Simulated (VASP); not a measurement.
# ThH (Fm-3m) in VASP: a series of runs, part 2 of 2

VASP 6.6.1.

### 5 Single point, PBEsol (16.74 Å³/atom)

This run uses another cell than the first one, of 16.74 Å³/atom.

File INCAR:

```
PREC     = Accurate       # precision mode
ENCUT    = 500            # plane-wave cutoff, eV
EDIFF    = 1E-6           # SCF threshold, eV
ISMEAR   = 0              # smearing method
SIGMA    = 0.05           # smearing width, eV
LREAL    = F              # projectors in reciprocal space
LASPH    = T              # aspherical terms in the spheres
NELM     = 200            # most SCF steps
ALGO     = Normal         # electronic algorithm
ISIF     = 2              # what is computed and relaxed
LWAVE    = F              # write WAVECAR
LCHARG   = F              # write CHGCAR
GGA      = PS             # functional
NBANDS   = 14             # bands
GGA_COMPAT= F            
LMAXMIX  = 6              # l up to which the mixer works
```

File KPOINTS:

```
Automatic mesh
0
Gamma
  10 10 10
```

File POSCAR:

```
ThH
1.0
    0.0000000000      2.5580376830      2.5580376830
    2.5580376830      0.0000000000      2.5580376830
    2.5580376830      2.5580376830      0.0000000000
Th H
1 1
Direct
    0.5000000000      0.5000000000      0.5000000000
    0.0000000000      0.0000000000      0.0000000000
```

Potentials or basis: VASP PAW PBE potentials, release 64 (Th, H).

The run is started by

```
cat potpaw_PBE.64/Th/POTCAR potpaw_PBE.64/H/POTCAR > POTCAR
mpirun -np 1 vasp_std > vasp.out
```

OUTCAR:

```text
PREC = Accurate
   ENCUT = 500
   EDIFF = 1E-6
   ISMEAR = 0
   LREAL = F
   LASPH = T
   NELM = 200
   ISIF = 2
   GGA = PS

 ion  position               nearest neighbor table
   1  0.500  0.500  0.500-
   2  0.000  0.000  0.000-

  LATTYP: Found a face centered cubic cell.
 ALAT       =     5.1160753660

  Lattice vectors:

 A1 = (   0.0000000000,   2.5580376830,   2.5580376830)
 A2 = (   2.5580376830,   0.0000000000,   2.5580376830)
 A3 = (   2.5580376830,   2.5580376830,   0.0000000000)

[... 581 lines left out ...]
      7       8.5769      0.00000
      8       9.5798      0.00000
      9       9.7998      0.00000
     10      10.0450      0.00000
     11      10.4489      0.00000
     12      10.5771      0.00000
     13      10.8736      0.00000
     14      11.5884      0.00000

 [... further k-points ...]
[... 5 lines left out ...]
  --------------------------------------------------------------------------------------
  -------------------------------------------------------------------------------------
  Total        0.0079312      0.0079312      0.0079312      0.0000000      0.0000000      0.0000000
  in kB        0.3795776      0.3795776      0.3795776      0.0000000      0.0000000      0.0000000
  external PRESSURE =       0.3795776 kB  Pullay stress =       0.0000000 kB

 VOLUME and BASIS-vectors are now :
 -----------------------------------------------------------------------------
  energy-cutoff  :      500.00
  volume of cell :       33.48
      direct lattice vectors                 reciprocal lattice vectors
     0.000000000  2.558037683  2.558037683    -0.195462328  0.195462328  0.195462328
     2.558037683  0.000000000  2.558037683     0.195462328 -0.195462328  0.195462328
     2.558037683  2.558037683  0.000000000     0.195462328  0.195462328 -0.195462328

 POSITION                                       TOTAL-FORCE (eV/Angst)
 -----------------------------------------------------------------------------------
      2.55804      2.55804      2.55804        -0.000000     -0.000000     -0.000000
      0.00000      0.00000      0.00000         0.000000      0.000000      0.000000
 -----------------------------------------------------------------------------------
    total drift:                                0.000000      0.000000      0.000000

  FREE ENERGIE OF THE ION-ELECTRON SYSTEM (eV)
  ---------------------------------------------------
  free  energy   TOTEN  =       -12.0109213875 eV

  energy  without entropy=      -12.0090582306  energy(sigma->0) =      -12.00998981
```

Run time: 19 s. Hardware: 1 thread of AMD EPYC 7R13 (Zen 3), shared host; peak memory 0.15 GiB.

What came out:

* Free energy: -12.0109 eV
* Pressure: 0.0 GPa
* Band gap on the k mesh: zero (an odd number of electrons rules out a gap without spin polarisation)

Levels at points of the mesh, in eV from the Fermi level:
| k point | band 3 | band 4 | band 5 | band 6 | band 7 | band 8 | band 9 | band 10 |
| --- | --- | --- | --- | --- | --- | --- | --- | --- |
| (0.00, 0.00, 0.00) | -16.68 | -16.68 | -7.67 | 0.47 | 0.81 | 0.81 | 0.81 | 1.37 |
| (0.50, 0.00, 0.00) | -16.95 | -16.95 | -3.76 | -3.46 | 0.15 | 0.15 | 1.35 | 1.72 |
| (0.50, 0.50, 0.00) | -17.48 | -17.48 | -7.03 | -2.67 | 1.82 | 1.82 | 1.93 | 2.00 |

Caveat: the PAW data sets were made with another functional, which shifts forces and pressure a little; spin-orbit coupling is left out, which moves the levels of the heavy elements; an odd number of electrons without spin polarisation forces a metal; a magnetic or distorted state may lie lower.

### 6 Single point, PBEsol (16.69 Å³/atom)

This run uses another cell than the first one, of 16.69 Å³/atom.

File INCAR:

```
PREC = Accurate
ENCUT = 500
EDIFF = 1E-6
ISMEAR = 0
SIGMA = 0.05
LREAL = F
LASPH = T
NELM = 200
ALGO = Normal
ISIF = 2
LWAVE = F
LCHARG = F
GGA = PS
NBANDS = 14
GGA_COMPAT = F
LMAXMIX = 6
```

File KPOINTS:

```
regular mesh
0
Gamma
  10 10 10
```

File POSCAR:

```
ThH
1.0
    0.0000000000      2.5556672912      2.5556672912
    2.5556672912      0.0000000000      2.5556672912
    2.5556672912      2.5556672912      0.0000000000
Th H
1 1
Direct
    0.5000000000      0.5000000000      0.5000000000
    0.0000000000      0.0000000000      0.0000000000
```

Potentials or basis: VASP PAW PBE potentials, release 64 (Th, H).

The run is started by

```
cat potpaw_PBE.64/Th/POTCAR potpaw_PBE.64/H/POTCAR > POTCAR
mpirun -np 1 vasp_std > vasp.out
```

OUTCAR:

```text
PREC = Accurate
   ENCUT = 500
   EDIFF = 1E-6
   ISMEAR = 0
   LREAL = F
   LASPH = T
   NELM = 200
   ISIF = 2
   GGA = PS

 ion  position               nearest neighbor table
   1  0.500  0.500  0.500-
   2  0.000  0.000  0.000-

  LATTYP: Found a face centered cubic cell.
 ALAT       =     5.1113345824

  Lattice vectors:

 A1 = (   0.0000000000,   2.5556672912,   2.5556672912)
 A2 = (   2.5556672912,   0.0000000000,   2.5556672912)
 A3 = (   2.5556672912,   2.5556672912,   0.0000000000)

Analysis of symmetry for initial positions (statically):
=====================================================================
 Subroutine PRICEL returns:
 Original cell was already a primitive cell.

 Routine SETGRP: Setting up the symmetry group for a
 face centered cubic supercell.

 Subroutine GETGRP returns: Found 48 space group operations
 (whereof 48 operations were pure point group operations)
 out of a pool of 48 trial point group operations.

The static configuration has the point symmetry O_h .

Analysis of symmetry for dynamics (positions and initial velocities):
=====================================================================
 Subroutine PRICEL returns:
 Original cell was already a primitive cell.

 Routine SETGRP: Setting up the symmetry group for a
 face centered cubic supercell.

 Subroutine GETGRP returns: Found 48 space group operations
 (whereof 48 operations were pure point group operations)
 out of a pool of 48 trial point group operations.

The dynamic configuration has the point symmetry O_h .

 Subroutine INISYM returns: Found 48 space group operations
 (whereof 48 operations are pure point group operations),
 and found     1 'primitive' translations

----------------------------------------------------------------------------------------

                                     Primitive cell

  volume of cell :      33.3844
[... 112 lines left out ...]
  Thomas-Fermi vector in A             =   2.331443
   LORBIT       =      0    0 simple, 1 ext, 2 COOP (PROOUT), +10 PAW based schemes
   GGA     = PS    functional components
   LHFCALC =     F    Hartree Fock is set to
   AEXX    =    0.0000 exact exchange contribution
   IVDW    =     0    specifies the selected vdW correction
   LEPSILON=     F    determine dielectric tensor
   LRPA    =     F    only Hartree local field effects (RPA)
 non-spin polarized calculation
 Gauss-broadening in eV      SIGMA  =   0.05
  energy-cutoff  :      500.00
  volume of cell :       33.38
 maximum number of plane-waves:       875
 NGX is ok and might be reduce to    28
   NGX = 13   NGY = 13   NGZ = 13

 number of electron      13.0000000 magnetization

 Free energy of the ion-electron system (eV)
  ---------------------------------------------------
  ext. energy  EPLUGINS =         0.00000000
  ---------------------------------------------------
  free energy    TOTEN  =       -12.01078551 eV

  energy without entropy =      -12.00889400  energy(sigma->0) =      -12.00983975

 E-fermi :   8.0511     XC(G=0): -11.2314

 val. band max:        8.0028189614   @ k =   0.5000   0.2000   0.1000
 cond. band min:       8.0899461255   @ k =  -0.4000   0.3000   0.1000
 fundamental gap:      0.0871271641
 Fermi energy:         8.0511443856

 k-point     1 :       0.0000    0.0000    0.0000
  band No.  band energies     occupation
      1     -31.7162      2.00000
      2      -8.6158      2.00000
      3      -8.6158      2.00000
      4      -8.6158      2.00000
      5       0.3746      2.00000
      6       8.5140      0.00000
      7       8.8637      0.00000
      8       8.8637      0.00000
      9       8.8637      0.00000
     10       9.4236      0.00000
     11       9.4236      0.00000
     12       9.4236      0.00000
     13      11.4185      0.00000
     14      11.4185      0.00000
[... 377 lines left out ...]
      1     -31.4966      2.00000
      2     -10.3809      2.00000
      3      -9.3329      2.00000
      4      -9.2473      2.00000
      5       1.7645      2.00000
      6       5.9112      2.00000
      7       8.6106      0.00000
      8       9.6104      0.00000
      9       9.8329      0.00000
     10      10.0763      0.00000
     11      10.4821      0.00000
     12      10.6110      0.00000
     13      10.9091      0.00000
     14      11.6292      0.00000

 [... further k-points ...]
[... 5 lines left out ...]
  --------------------------------------------------------------------------------------
  -------------------------------------------------------------------------------------
  Total        0.0594538      0.0594538      0.0594538      0.0000000      0.0000000      0.0000000
  in kB        2.8532976      2.8532976      2.8532976      0.0000000      0.0000000      0.0000000
  external PRESSURE =       2.8532976 kB  Pullay stress =       0.0000000 kB

 VOLUME and BASIS-vectors are now :
 -----------------------------------------------------------------------------
  energy-cutoff  :      500.00
  volume of cell :       33.38
      direct lattice vectors                 reciprocal lattice vectors
     0.000000000  2.555667291  2.555667291    -0.195643620  0.195643620  0.195643620
     2.555667291  0.000000000  2.555667291     0.195643620 -0.195643620  0.195643620
     2.555667291  2.555667291  0.000000000     0.195643620  0.195643620 -0.195643620

 POSITION                                       TOTAL-FORCE (eV/Angst)
 -----------------------------------------------------------------------------------
      2.55567      2.55567      2.55567         0.000000      0.000000      0.000000
      0.00000      0.00000      0.00000        -0.000000     -0.000000     -0.000000
 -----------------------------------------------------------------------------------
    total drift:                                0.000000      0.000000      0.000000

  FREE ENERGIE OF THE ION-ELECTRON SYSTEM (eV)
  ---------------------------------------------------
  free  energy   TOTEN  =       -12.0107855052 eV

  energy  without entropy=      -12.0088939971  energy(sigma->0) =      -12.00983975
```

OSZICAR:

```text
N       E                     dE             d eps       ncg     rms          rms(c)
DAV:   1     0.876080794484E+02    0.87608E+02   -0.48314E+03  1316   0.776E+02
DAV:   2    -0.562649451566E+01   -0.93235E+02   -0.89417E+02  1474   0.195E+02
DAV:   3    -0.128662333252E+02   -0.72397E+01   -0.71005E+01  2092   0.607E+01
DAV:   4    -0.132337548891E+02   -0.36752E+00   -0.36630E+00  1764   0.989E+00
DAV:   5    -0.132450467394E+02   -0.11292E-01   -0.11291E-01  1944   0.142E+00    0.257E+01
DAV:   6    -0.121806815413E+02    0.10644E+01   -0.19793E+00  1864   0.756E+00    0.186E+01
DAV:   7    -0.120506799375E+02    0.13000E+00   -0.17198E+00  1970   0.720E+00    0.610E+00
DAV:   8    -0.120267340142E+02    0.23946E-01   -0.47505E-01  1750   0.428E+00    0.753E-01
DAV:   9    -0.120106943618E+02    0.16040E-01   -0.75502E-02  1728   0.176E+00    0.105E-01
DAV:  10    -0.120107797538E+02   -0.85392E-04   -0.13433E-03  1634   0.289E-01    0.191E-01
DAV:  11    -0.120107867106E+02   -0.69568E-05   -0.35269E-05  1834   0.411E-02    0.348E-02
DAV:  12    -0.120107856048E+02    0.11058E-05   -0.92623E-07  1300   0.666E-03    0.122E-02
DAV:  13    -0.120107855052E+02    0.99536E-07   -0.10982E-06  1236   0.677E-03
   1 F= -.12010786E+02 E0= -.12009840E+02  d E =-.189151E-02
```

stdout:

```text
POSCAR found type information on POSCAR ThH
 POSCAR found :  2 types and       2 ions
 scaLAPACK will be used
 -----------------------------------------------------------------------------
|                                                                             |
|                                                                             |
|     You enforced a specific xc type in the INCAR file but a different       |
|     I HOPE YOU KNOW WHAT YOU ARE DOING!                                     |
|                                                                             |
 -----------------------------------------------------------------------------

 LDA part: xc-table for (Slater+PW92), standard interpolation
 POSCAR, INCAR and KPOINTS ok, starting setup
 FFT: planning ... GRIDC
 FFT: planning ... GRID_SOFT
 FFT: planning ... GRID
 WAVECAR not read
 entering main loop
```

Run time: 26 s. Hardware: 1 thread of AMD EPYC 7R13 (Zen 3), shared host; peak memory 0.15 GiB.

What came out:

- Free energy: -12.0108 eV
- Pressure: 0.3 GPa
- Band gap on the k mesh: zero (an odd number of electrons rules out a gap without spin polarisation)

Caveat: the PAW data sets were made with another functional, which shifts forces and pressure a little; spin-orbit coupling is left out, which moves the levels of the heavy elements; an odd number of electrons without spin polarisation forces a metal; a magnetic or distorted state may lie lower.

### 7 Summary

```tsv
cell	gap on the mesh (eV)	pressure (GPa)
a = 3.590 Å, angles 60.0°, 2 atoms	none	2.2
a = 3.565 Å, angles 60.0°, 2 atoms	none	4.2
a = 3.622 Å, angles 60.0°, 2 atoms	none	-0.3
a = 3.618 Å, angles 60.0°, 2 atoms	none	0.0
a = 3.614 Å, angles 60.0°, 2 atoms	none	0.3
```

Alike in all rows: task single point; level PBEsol; potentials or basis VASP PAW PBE potentials, release 64 (Th, H); no spin polarisation; k mesh 10 × 10 × 10; cutoff (eV) 500; smearing gaussian 0.05 eV.

Caveats: the PAW data sets were made with another functional, which shifts forces and pressure a little; spin-orbit coupling is left out, which moves the levels of the heavy elements; an odd number of electrons without spin polarisation forces a metal; a magnetic or distorted state may lie lower; the cell stands under pressure (at least some runs).

Total energies depend on the potentials used, so only differences within one code and one set of settings carry meaning.

The gap in the log of VASP goes by the Fermi energy; the results here count the filled bands.